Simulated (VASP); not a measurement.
# Al16Cu in VASP: notebook

The runs below take Al16Cu through single point, with PBE+D3(BJ).

Program: VASP 6.6.1. These are calculated values, not measurements. Logs are shortened: lines on timing, memory, paths and dates and some standing lists are left out, and cuts for length are marked.

## Step 1: The cell of the first run

The cell holds a slab with vacuum, 17 atoms: a = 5.631 Å, b = 7.964 Å, c = 21.329 Å, α = 90.00°, β = 90.00°, γ = 90.00°.

## Step 2: Single point, PBE+D3(BJ)

INCAR

```
SYSTEM = Al16Cu
PREC = Accurate ; ENCUT = 520
EDIFF = 1E-7 ; ISMEAR = 0
SIGMA = 0.1 ; LREAL = Auto
LASPH = .True. ; NELM = 60
ALGO = Normal ; ISIF = 2
LWAVE = .False. ; LCHARG = .False.
LDIPOL = .True. ; IDIPOL = 3
DIPOL = 0.5 0.5 0.300 ; GGA = PE
IVDW = 12 ; NBANDS = 44
```

KPOINTS

```
Automatic mesh
0
Gamma
  5 4 1
  0 0 0
```

POSCAR

```
Al16Cu
1.0
    5.6314608543      0.0000000000      0.0000000000
    0.0000000000      7.9640883162      0.0000000000
    0.0000000000      0.0000000000     21.3288851192
Al Cu
16 1
Direct
    0.2500000000      0.2500000000      0.1875391038
    0.2500000000      0.7500000000      0.1875391038
    0.7500000000      0.2500000000      0.1875391038
    0.7500000000      0.7500000000      0.1875391038
    0.0000000000      0.0000000000      0.2535465489
    0.0000000000      0.5000000000      0.2535465489
    0.5000000000      0.0000000000      0.2535465489
    0.5000000000      0.5000000000      0.2535465489
    0.2500000000      0.2500000000      0.3225569796
    0.2500000000      0.7500000000      0.3225569796
    0.7500000000      0.2500000000      0.3225569796
    0.7500000000      0.7500000000      0.3225569796
    0.0000000000      0.0000000000      0.3858094351
    0.0000000000      0.5000000000      0.3858094351
    0.5000000000      0.0000000000      0.3858094351
    0.5000000000      0.5000000000      0.3858094351
    0.0000000000      0.0000000000      0.5030213750
```

Potentials or basis: VASP PAW PBE potentials, release 64 (Al, Cu).

The run is started by

```
$ cat potpaw_PBE.64/Al/POTCAR potpaw_PBE.64/Cu/POTCAR > POTCAR
$ mpirun -np 1 vasp_std > vasp.out
```

OUTCAR:

```text
SYSTEM = Al16Cu
   PREC = Accurate
   ENCUT = 520
   EDIFF = 1E-7
   ISMEAR = 0
   LREAL = Auto
   LASPH = .True.
   NELM = 60
   ISIF = 2
   GGA = PE
   IVDW = 12
 IVDW          = 12

 ion  position               nearest neighbor table
   1  0.250  0.250  0.188-   3 2.82   3 2.82   6 2.82   7 2.82   8 2.82   5 2.82   9 2.88
   2  0.250  0.750  0.188-   4 2.82   4 2.82   6 2.82   7 2.82   8 2.82   5 2.82  10 2.88
   3  0.750  0.250  0.188-   1 2.82   1 2.82   6 2.82   7 2.82   8 2.82   5 2.82  11 2.88
   4  0.750  0.750  0.188-   2 2.82   2 2.82   6 2.82   7 2.82   8 2.82   5 2.82  12 2.88
   5  0.000  0.000  0.254-   7 2.82   7 2.82   3 2.82   4 2.82   1 2.82   2 2.82  13 2.82  11 2.85
                            12 2.85   9 2.85  10 2.85
   6  0.000  0.500  0.254-   8 2.82   8 2.82   3 2.82   4 2.82   1 2.82   2 2.82  14 2.82  11 2.85
                            12 2.85   9 2.85  10 2.85
   7  0.500  0.000  0.254-   5 2.82   5 2.82   3 2.82   4 2.82   1 2.82   2 2.82  15 2.82  11 2.85
                            12 2.85   9 2.85  10 2.85
   8  0.500  0.500  0.254-   6 2.82   6 2.82   3 2.82   4 2.82   1 2.82   2 2.82  16 2.82  11 2.85
                            12 2.85   9 2.85  10 2.85
   9  0.250  0.250  0.323-  13 2.79  14 2.79  15 2.79  16 2.79  11 2.82  11 2.82   7 2.85   8 2.85
                             5 2.85   6 2.85   1 2.88
  10  0.250  0.750  0.323-  13 2.79  14 2.79  15 2.79  16 2.79  12 2.82  12 2.82   7 2.85   8 2.85
                             5 2.85   6 2.85   2 2.88
  11  0.750  0.250  0.323-  13 2.79  14 2.79  15 2.79  16 2.79   9 2.82   9 2.82   7 2.85   8 2.85
[... 5 lines left out ...]
  14  0.000  0.500  0.386-   9 2.79  10 2.79  11 2.79  12 2.79  16 2.82  16 2.82   6 2.82
  15  0.500  0.000  0.386-   9 2.79  10 2.79  11 2.79  12 2.79  13 2.82  13 2.82   7 2.82
  16  0.500  0.500  0.386-   9 2.79  10 2.79  11 2.79  12 2.79  14 2.82  14 2.82   8 2.82
  17  0.000  0.000  0.503-  13 2.50

  LATTYP: Found a simple orthorhombic cell.
 ALAT       =     5.6314608543
 B/A-ratio  =     1.4142135624
 C/A-ratio  =     3.7874515461

  Lattice vectors:

 A1 = (   5.6314608543,   0.0000000000,   0.0000000000)
 A2 = (   0.0000000000,   7.9640883162,   0.0000000000)
 A3 = (   0.0000000000,   0.0000000000,  21.3288851192)

Analysis of symmetry for initial positions (statically):
=====================================================================
 Subroutine PRICEL returns:
 Original cell was already a primitive cell.

 Routine SETGRP: Setting up the symmetry group for a
 simple orthorhombic supercell.

 Subroutine GETGRP returns: Found  4 space group operations
 (whereof  4 operations were pure point group operations)
 out of a pool of  8 trial point group operations.

The static configuration has the point symmetry C_2v.

Analysis of symmetry for dynamics (positions and initial velocities):
=====================================================================
 Subroutine PRICEL returns:
 Original cell was already a primitive cell.

 Routine SETGRP: Setting up the symmetry group for a
 simple orthorhombic supercell.

 Subroutine GETGRP returns: Found  4 space group operations
 (whereof  4 operations were pure point group operations)
 out of a pool of  8 trial point group operations.

The dynamic configuration has the point symmetry C_2v.

 Subroutine INISYM returns: Found  4 space group operations
 (whereof  4 operations are pure point group operations),
 and found     1 'primitive' translations

----------------------------------------------------------------------------------------

                                     Primitive cell

  volume of cell :     956.5888

  direct lattice vectors                    reciprocal lattice vectors
     5.631460854  0.000000000  0.000000000     0.177573817  0.000000000  0.000000000
     0.000000000  7.964088316  0.000000000     0.000000000  0.125563650  0.000000000
     0.000000000  0.000000000 21.328885119     0.000000000  0.000000000  0.046884776

  length of vectors
     5.631460854  7.964088316 21.328885119     0.177573817  0.125563650  0.046884776

  position of ions in fractional coordinates (direct lattice)
     0.250000000  0.250000000  0.187539104
     0.250000000  0.750000000  0.187539104
     0.750000000  0.250000000  0.187539104
     0.750000000  0.750000000  0.187539104
     0.000000000  0.000000000  0.253546549
     0.000000000  0.500000000  0.253546549
[... 9 lines left out ...]
     0.500000000  0.500000000  0.385809435
[... 35 lines left out ...]
     0.000000000  0.000000000  0.046884776     0.000000000  0.000000000  1.000000000

  Length of vectors
     0.035514763  0.031390913  0.046884776

  Shift w.r.t. Gamma in fractional coordinates (k-lattice)
     0.000000000  0.000000000  0.000000000

 Subroutine IBZKPT returns following result:
 ===========================================

 Found      9 irreducible k-points:

 Following reciprocal coordinates:
            Coordinates               Weight
  0.000000  0.000000  0.000000      1.000000
  0.200000  0.000000  0.000000      2.000000
  0.400000  0.000000  0.000000      2.000000
  0.000000  0.250000  0.000000      2.000000
  0.200000  0.250000  0.000000      4.000000
  0.400000  0.250000  0.000000      4.000000
  0.000000  0.500000  0.000000      1.000000
  0.200000  0.500000  0.000000      2.000000
  0.400000  0.500000  0.000000      2.000000
   k-points           NKPTS =      9   k-points in BZ     NKDIM =      9   number of bands    NBANDS=     44
   number of dos      NEDOS =    301   number of ions     NIONS =     17
   total plane-waves  NPLWV = 403200
   dimension x,y,z NGX =    42 NGY =   60 NGZ =  160
   dimension x,y,z NGXF=    84 NGYF=  120 NGZF=  320
   ions per type =              16   1
   NGX,Y,Z   is equivalent  to a cutoff of  12.40, 12.52, 12.47 a.u.
   NGXF,Y,Z  is equivalent  to a cutoff of  24.80, 25.05, 24.94 a.u.
 SYSTEM =  Al16Cu
   PREC   = accura    normal or accurate (medium, high low for compatibility)
   ISTART =      0    job   : 0-new  1-cont  2-samecut
   ICHARG =      2    charge: 1-file 2-atom 10-const
   ISPIN  =      1    spin polarized calculation?
   LNONCOLLINEAR =      F non collinear calculations
   LSORBIT =      F    spin-orbit coupling
   LASPH  =      T    aspherical Exc in radial PAW
   ENCUT  =  520.0 eV  38.22 Ry    6.18 a.u.  10.47 14.81 39.66*2*pi/ulx,y,z
   NELM   =     60;   NELMIN=  2; NELMDL= -5     # of ELM steps
   EDIFF  = 0.1E-06   stopping-criterion for ELM
   LREAL  =      T    real-space projection
   EDIFFG = 0.1E-05   stopping-criterion for IOM
   NSW    =      0    number of steps for IOM
   IBRION =     -1    ionic relax: 0-MD 1-quasi-New 2-CG
   NFREE  =      0    steps in history (QN), initial steepest desc. (CG)
   ISIF   =      2    stress and relaxation
   ISYM   =      2    0-nonsym 1-usesym 2-fastsym
   POTIM  = 0.5000    time-step for ionic-motion
   TEBEG  =    0.0;   TEEND  =   0.0 temperature during run
   PSTRESS=    0.0 pullay stress
   NELECT =      59.0000    total number of electrons
   NUPDOWN=      -1.0000    fix difference up-down
   EMIN   =  10.00;   EMAX   =-10.00  energy-range for DOS
   EFERMI =   0.00;   METHOD = LEGACY
   ISMEAR =     0;   SIGMA  =   0.10  broadening in eV -4-tet -1-fermi 0-gaus
   EFERMI_NEDOS =   21; number of points for ismear=-14 and -15
   IALGO  =     38    algorithm
   IMIX   =      4    mixing-type and parameters
     AMIX     =   0.40;   BMIX     =  1.00
     AMIX_MAG =   1.60;   BMIX_MAG =  1.00
  volume/ion in A,a.u.               =      56.27       379.73
  Fermi-wavevector in a.u.,A,eV,Ry     =   0.646820  1.222313  5.692360  0.418377
  Thomas-Fermi vector in A             =   1.714927
   LORBIT       =      0    0 simple, 1 ext, 2 COOP (PROOUT), +10 PAW based schemes
   GGA     = PE    functional components
   LHFCALC =     F    Hartree Fock is set to
   AEXX    =    0.0000 exact exchange contribution
   IVDW    =    12    specifies the selected vdW correction
   LEPSILON=     F    determine dielectric tensor
   LRPA    =     F    only Hartree local field effects (RPA)
 non-spin polarized calculation
 Gauss-broadening in eV      SIGMA  =   0.10
  energy-cutoff  :      520.00
  volume of cell :      956.59
 maximum number of plane-waves:     25803
 NGX is ok and might be reduce to    42

 dipolmoment           0.000000      0.000000      0.566648 electrons x Angstroem

 number of electron      59.0000021 magnetization

 dipolmoment           0.000000      0.000000     -0.041857 electrons x Angstroem

 Free energy of the ion-electron system (eV)
  ---------------------------------------------------
  ext. energy  EPLUGINS =         0.00000000
  ---------------------------------------------------
  free energy    TOTEN  =       -56.68094461 eV

  energy without entropy =      -56.63499674  energy(sigma->0) =      -56.65797068

 E-fermi :  -0.4777     XC(G=0):  -4.0457

 val. band max:       -0.4882689497   @ k =   0.4000   0.5000   0.0000
 cond. band min:      -0.4539822310   @ k =   0.2000   0.2500   0.0000
 fundamental gap:      0.0342867188
 Fermi energy:        -0.4777462247

 k-point     1 :       0.0000    0.0000    0.0000
  band No.  band energies     occupation
      1     -10.9350      2.00000
      2      -8.6834      2.00000
      3      -8.6285      2.00000
      4      -8.4961      2.00000
      5      -6.3961      2.00000
      6      -6.3595      2.00000
[... 385 lines left out ...]
     40       2.0256      0.00000
     41       2.0946      0.00000
 [bands above 41 left out]

------------------------ aborting loop because EDIFF is reached ----------------------------------------

 vacuum level on the upper side and lower side of the slab       (xc-potential included)        -0.199         0.004

 Edisp (eV)   -3.56438

 E8    (eV) :    -1.6695

  FORCE on cell =-STRESS in cart. coord.  units (eV):
  Direction    XX          YY          ZZ          XY          YZ          ZX
  --------------------------------------------------------------------------------------
  -------------------------------------------------------------------------------------
  Total     -10.06667    -3.47108    -4.04106     0.00000     0.00000     0.00000
  in kB     -16.86052    -5.81366    -6.76831     0.00000     0.00000     0.00000
  external pressure =       -9.81 kB  Pullay stress =        0.00 kB

 VOLUME and BASIS-vectors are now :
 -----------------------------------------------------------------------------
  energy-cutoff  :      520.00
  volume of cell :      956.59
      direct lattice vectors                 reciprocal lattice vectors
     5.631460854  0.000000000  0.000000000     0.177573817  0.000000000  0.000000000
     0.000000000  7.964088316  0.000000000     0.000000000  0.125563650  0.000000000
     0.000000000  0.000000000 21.328885119     0.000000000  0.000000000  0.046884776

 POSITION                                       TOTAL-FORCE (eV/Angst)
 -----------------------------------------------------------------------------------
      1.40787      1.99102      4.00000         0.008278      0.003954      0.178747
      1.40787      5.97307      4.00000         0.008278     -0.003954      0.178747
      4.22360      1.99102      4.00000        -0.008278      0.003954      0.178747
      4.22360      5.97307      4.00000        -0.008278     -0.003954      0.178747
      0.00000      0.00000      5.40787         0.000000      0.000000     -0.168351
      0.00000      3.98204      5.40787         0.000000      0.000000     -0.085132
[... 9 lines left out ...]
      2.81573      3.98204      8.22889         0.000000      0.000000     -0.020020
      0.00000      0.00000     10.72889         0.000000      0.000000     -1.034903
 -----------------------------------------------------------------------------------
    total drift:                                0.000000      0.000000     -0.000390

  FREE ENERGIE OF THE ION-ELECTRON SYSTEM (eV)
  ---------------------------------------------------
  free  energy   TOTEN  =       -60.2453233785 eV

  energy  without entropy=      -60.1993755069  energy(sigma->0) =      -60.22234944

 vacuum level on the upper side and lower side of the slab         3.284         3.488
```

Wall time 29 min (1 thread of Intel Xeon Platinum 8488C (Sapphire Rapids), shared host); peak memory 0.88 GiB.

What came out:

```yaml
Free_energy: -60.2453 eV
Largest_force: 1.035 eV/Å
Band_gap_on_the_k_mesh: zero (an odd number of electrons rules out a gap without spin polarisation)
Dispersion_energy_per_atom: -0.210 eV
```

Forces on the atoms (eV/Å):
```
Al   0.008  0.004  0.179
Al   0.008 -0.004  0.179
Al  -0.008  0.004  0.179
Al  -0.008 -0.004  0.179
Al   0.000  0.000 -0.168
Al   0.000  0.000 -0.085
Al   0.000  0.000 -0.118
Al   0.000  0.000 -0.087
Al   0.065 -0.042 -0.056
Al   0.065  0.042 -0.056
Al  -0.065 -0.042 -0.056
Al  -0.065  0.042 -0.056
Al   0.000  0.000  0.909
Al   0.000  0.000  0.037
Al   0.000  0.000  0.075
Al   0.000  0.000 -0.020
Cu   0.000  0.000 -1.035
```

## Step 3: Single point, PBE+D3(BJ)

INCAR

```
SYSTEM = Al16Cu
ALGO = Normal ; DIPOL = 0.5 0.5 0.300
EDIFF = 1E-6 ; ENCUT = 520
GGA = PE ; IDIPOL = 3
ISIF = 2 ; ISMEAR = 0
IVDW = 12 ; LASPH = .True.
LCHARG = .True. ; LDIPOL = .True.
LELF = .True. ; LREAL = Auto
LVACPOTAV = .True. ; LVHAR = .True.
LWAVE = .False. ; NBANDS = 44
NELM = 60 ; PREC = Accurate
SIGMA = 0.1
```

KPOINTS

```
k-points
0
Gamma
  5 4 1
  0 0 0
```

Edit POSCAR of step 2 so:

```diff
@@ -24,2 +24,2 @@
     0.5000000000      0.5000000000      0.3858094351
-    0.0000000000      0.0000000000      0.5030213750
+    0.0000000000      0.2500000000      0.5030213750
```

Potentials or basis: VASP PAW PBE potentials, release 64 (Al, Cu).

The run is started by

```
$ cat potpaw_PBE.64/Al/POTCAR potpaw_PBE.64/Cu/POTCAR > POTCAR
$ mpirun -np 1 vasp_std > vasp.out
```

Run time: 29 min. Hardware: 1 thread of Intel Xeon Platinum 8488C (Sapphire Rapids), shared host; peak memory 0.88 GiB.

The run converged. Its results:

```
Free energy                : -59.9595 eV
Largest force              : 1.255 eV/Å
Band gap on the k mesh     : zero (an odd number of electrons rules out a gap without spin polarisation)
Dispersion energy per atom : -0.213 eV
```

Forces in eV/Å, atoms in the order of the input:
```
Al  -0.047  0.000  0.173
Al   0.086  0.000  0.142
Al   0.047  0.000  0.173
Al  -0.086  0.000  0.142
Al   0.000  0.030 -0.140
Al   0.000 -0.030 -0.140
Al   0.000 -0.049 -0.084
Al   0.000  0.049 -0.084
Al   0.035  0.000 -0.087
Al   0.070  0.000  0.011
Al  -0.035  0.000 -0.087
Al  -0.070  0.000  0.011
Al   0.000  0.413  0.621
Al   0.000 -0.413  0.621
Al   0.000 -0.012 -0.007
Al   0.000  0.012 -0.007
Cu   0.000  0.000 -1.255
```

Levels at points of the mesh, in eV from the Fermi level:
| k point | band 26 | band 27 | band 28 | band 29 | band 30 | band 31 | band 32 | band 33 | band 34 | band 35 |
| --- | --- | --- | --- | --- | --- | --- | --- | --- | --- | --- |
| (0.00, 0.00, 0.00) | -1.04 | -0.72 | -0.68 | -0.59 | -0.33 | -0.15 | 0.18 | 0.20 | 1.07 | 1.19 |
| (0.00, 0.50, 0.00) | -0.88 | -0.87 | -0.84 | -0.83 | -0.24 | 0.26 | 0.28 | 0.29 | 0.46 | 1.14 |

## Step 4: Single point, PBE+D3(BJ)

INCAR

```
SYSTEM = Al16Cu
PREC = Accurate ; ENCUT = 520
EDIFF = 1E-7 ; ISMEAR = 0
SIGMA = 0.1 ; LREAL = Auto
LASPH = .TRUE. ; NELM = 60
ALGO = Normal ; ISIF = 2
LWAVE = .FALSE. ; LCHARG = .FALSE.
LDIPOL = .TRUE. ; IDIPOL = 3
DIPOL = 0.5 0.5 0.300 ; GGA = PE
IVDW = 12 ; NBANDS = 44
```

KPOINTS

```
Automatic mesh
0
G
  5 4 1
  0 0 0
```

Edit POSCAR of step 3 so:

```diff
@@ -24,2 +24,2 @@
     0.5000000000      0.5000000000      0.3858094351
-    0.0000000000      0.2500000000      0.5030213750
+    0.2500000000      0.0000000000      0.5030213750
```

Potentials or basis: VASP PAW PBE potentials, release 64 (Al, Cu).

The run is started by

```
$ cat potpaw_PBE.64/Al/POTCAR potpaw_PBE.64/Cu/POTCAR > POTCAR
$ mpirun -np 1 vasp_std > vasp.out
```

OUTCAR:

```text
SYSTEM = Al16Cu
   PREC = Accurate
   ENCUT = 520
   EDIFF = 1E-7
   ISMEAR = 0
   LREAL = Auto
   LASPH = .TRUE.
   NELM = 60
   ISIF = 2
   GGA = PE
   IVDW = 12
 IVDW          = 12

 ion  position               nearest neighbor table
   1  0.250  0.250  0.188-   3 2.82   3 2.82   6 2.82   7 2.82   8 2.82   5 2.82   9 2.88
   2  0.250  0.750  0.188-   4 2.82   4 2.82   6 2.82   7 2.82   8 2.82   5 2.82  10 2.88
   3  0.750  0.250  0.188-   1 2.82   1 2.82   6 2.82   7 2.82   8 2.82   5 2.82  11 2.88
   4  0.750  0.750  0.188-   2 2.82   2 2.82   6 2.82   7 2.82   8 2.82   5 2.82  12 2.88
   5  0.000  0.000  0.254-   7 2.82   7 2.82   3 2.82   4 2.82   1 2.82   2 2.82  13 2.82  11 2.85
[... 646 lines left out ...]
  in kB     -17.70376    -5.98333    -8.97075     0.00000     0.00000     0.00000
  external pressure =      -10.89 kB  Pullay stress =        0.00 kB

 VOLUME and BASIS-vectors are now :
 -----------------------------------------------------------------------------
  energy-cutoff  :      520.00
  volume of cell :      956.59
      direct lattice vectors                 reciprocal lattice vectors
     5.631460854  0.000000000  0.000000000     0.177573817  0.000000000  0.000000000
     0.000000000  7.964088316  0.000000000     0.000000000  0.125563650  0.000000000
     0.000000000  0.000000000 21.328885119     0.000000000  0.000000000  0.046884776

 POSITION                                       TOTAL-FORCE (eV/Angst)
 -----------------------------------------------------------------------------------
      1.40787      1.99102      4.00000         0.000000     -0.007980      0.190561
      1.40787      5.97307      4.00000         0.000000      0.007980      0.190561
      4.22360      1.99102      4.00000         0.000000     -0.000280      0.182326
      4.22360      5.97307      4.00000         0.000000      0.000280      0.182326
      0.00000      0.00000      5.40787        -0.200461      0.000000     -0.150581
      0.00000      3.98204      5.40787        -0.037920      0.000000     -0.080484
[... 9 lines left out ...]
      2.81573      3.98204      8.22889        -0.010981      0.000000      0.013254
      1.40787      0.00000     10.72889         0.000000      0.000000     -1.516890
 -----------------------------------------------------------------------------------
    total drift:                                0.000000      0.000000      0.000381

  FREE ENERGIE OF THE ION-ELECTRON SYSTEM (eV)
  ---------------------------------------------------
  free  energy   TOTEN  =       -60.2213452142 eV

  energy  without entropy=      -60.1660844796  energy(sigma->0) =      -60.19371485

 vacuum level on the upper side and lower side of the slab         3.328         3.467
```

stdout:

```text
POSCAR found type information on POSCAR AlCu
 POSCAR found :  2 types and      17 ions
 scaLAPACK will be used
 LDA part: xc-table for (Slater+PW92), standard interpolation
 POSCAR, INCAR and KPOINTS ok, starting setup
 FFT: planning ... GRIDC
 FFT: planning ... GRID_SOFT
 FFT: planning ... GRID
 WAVECAR not read
 entering main loop
```

Run time: 28 min. Hardware: 1 thread of Intel Xeon Platinum 8488C (Sapphire Rapids), shared host; peak memory 0.88 GiB.

What came out:

| Quantity | Value |
| --- | --- |
| Free energy | -60.2213 eV |
| Largest force | 1.517 eV/Å |
| Band gap on the k mesh | zero (an odd number of electrons rules out a gap without spin polarisation) |
| Dispersion energy per atom | -0.210 eV |

Forces on the atoms (eV/Å):
```
Al   0.000 -0.008  0.191
Al   0.000  0.008  0.191
Al   0.000  0.000  0.182
Al   0.000  0.000  0.182
Al  -0.200  0.000 -0.151
Al  -0.038  0.000 -0.080
Al   0.200  0.000 -0.151
Al   0.038  0.000 -0.080
Al   0.000  0.008 -0.056
Al   0.000 -0.008 -0.056
Al   0.000 -0.073 -0.060
Al   0.000  0.073 -0.060
Al  -0.002  0.000  0.719
Al   0.011  0.000  0.013
Al   0.002  0.000  0.719
Al  -0.011  0.000  0.013
Cu   0.000  0.000 -1.517
```

Levels at points of the mesh, in eV from the Fermi level:
```csv
k point,band 28,band 29,band 30,band 31,band 32,band 33
"(0.00, 0.00, 0.00)",-0.69,-0.54,-0.29,-0.14,-0.01,0.19
"(0.00, 0.50, 0.00)",-0.85,-0.84,0.00,0.25,0.25,0.28
```

[end of part 1 of 2]

The gap in the log of VASP goes by the Fermi energy; the results here count the filled bands.